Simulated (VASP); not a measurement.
TlAgTe2, 4 atoms in the cell. The structure is tetragonal, space group I-4m2 (No. 119). The conventional cell has a = 3.867 Å, b = 3.867 Å, c = 15.014 Å, α = 90.00°, β = 90.00°, γ = 90.00°. Within 4.4 Å of Tl (site symmetry -4m2) lie 8 Te at 3.37 Å and 4 Tl at 3.87 Å and 4 Ag at 4.22 Å. Ag (site symmetry -4m2) has 4 Te at 2.63 Å within 3.5 Å. Within 3.5 Å of Te (site symmetry 2mm) lie 2 Ag at 2.63 Å and 4 Tl at 3.37 Å. 

```yaml
Program: VASP 6.6.1
Task: electric field gradients
Functional: LDA
Potentials_or_basis: VASP PAW LDA potentials, release 64 (Tl_d, Ag, Te)
Cutoff: 520 eV
k_mesh: 13 × 13 × 13
Occupations: fermi-dirac, width 0.05 eV
Spin: no spin polarisation
Dipole_correction: no
Further_INCAR_settings: ALGO = Normal; EDIFF = 1e-08; NBANDS = 26
```

Potentials or basis: VASP PAW LDA potentials, release 64 (Tl_d, Ag, Te).

Command:

```console
$ cat potpaw_LDA.64/Tl_d/POTCAR potpaw_LDA.64/Ag/POTCAR potpaw_LDA.64/Te/POTCAR > POTCAR
$ mpirun -np 1 vasp_std > vasp.out
```

Hardware: 1 thread of Intel Xeon 8259CL, with other jobs on the host.

Problem. Estimate the wall time of this run.

Solution. Run time: 50 min on 1 thread of Intel Xeon 8259CL (shared host), peak memory 0.83 GiB. Counts: scf iterations 16, k points 196.
